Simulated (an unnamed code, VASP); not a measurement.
**Two plane-wave programs on InP3**

```
In P
1.0
     3.74271    2.16085    3.36746
    -3.74271    2.16085    3.36746
     0.00000   -4.32170    3.36746
In P
2 6
Direct
  0.27057 0.27057 0.27057
  0.72943 0.72943 0.72943
  0.79831 0.24482 0.79831
  0.79831 0.79831 0.24482
  0.24482 0.79831 0.79831
  0.20169 0.75518 0.20169
  0.75518 0.20169 0.20169
  0.20169 0.20169 0.75518
```

Alike in both runs: functional r2SCAN; k mesh 6 × 6 × 6; occupations fermi-dirac, width 0.1 eV; no spin polarisation.

The unnamed code relaxed the structure, and its values are those at the end. VASP's run is a single point on that final structure, the one shown.

|  | VASP | unnamed code |
| --- | --- | --- |
| version | VASP 6.6.1 | unnamed code |
| potentials or method | VASP PAW PBE potentials, release 64 (In_d, P), cutoff 520 eV | PAW plane waves |
| valence electrons in the cell | 56 | 56 |

The unnamed code gave:

```
gap on the k mesh at the Fermi level (eV) : none
pressure (GPa)                            : 0.0
rms of the force components (eV/Å)        : 0.005
```

**Question.** What did VASP give for the same quantities?

**Answer.** gap on the k mesh at the Fermi level (eV): none; pressure (GPa): -0.4; rms of the force components (eV/Å): 0.055.

VASP's potentials were made for PBE, not for r2SCAN. A gap of «none» marks a metal or a gap that the smearing closes. The functional is the same, so the differences come from potentials, cutoffs and numerics.

Time and hardware:

|  | unnamed code | VASP |
| --- | --- | --- |
| wall time | 42 s | not given |
| run on | 2 threads | 1 core |
| processor | Intel Xeon Platinum 8375C (Ice Lake) | AMD EPYC 9R14 (Zen 4) |
| launch command | `dft run input.yaml --threads 2 --pin off --max-ram 5632MiB --backend cpu --events-out ev --progress --plain --runs-dir out` | `mpirun -np 1 vasp_std > vasp.out` |

Each run was timed once on a host shared with other jobs, which can slow it. The unnamed code's time covers its whole relaxation, of 5 steps. The unnamed code was a development build. These times show the scale of the cost.
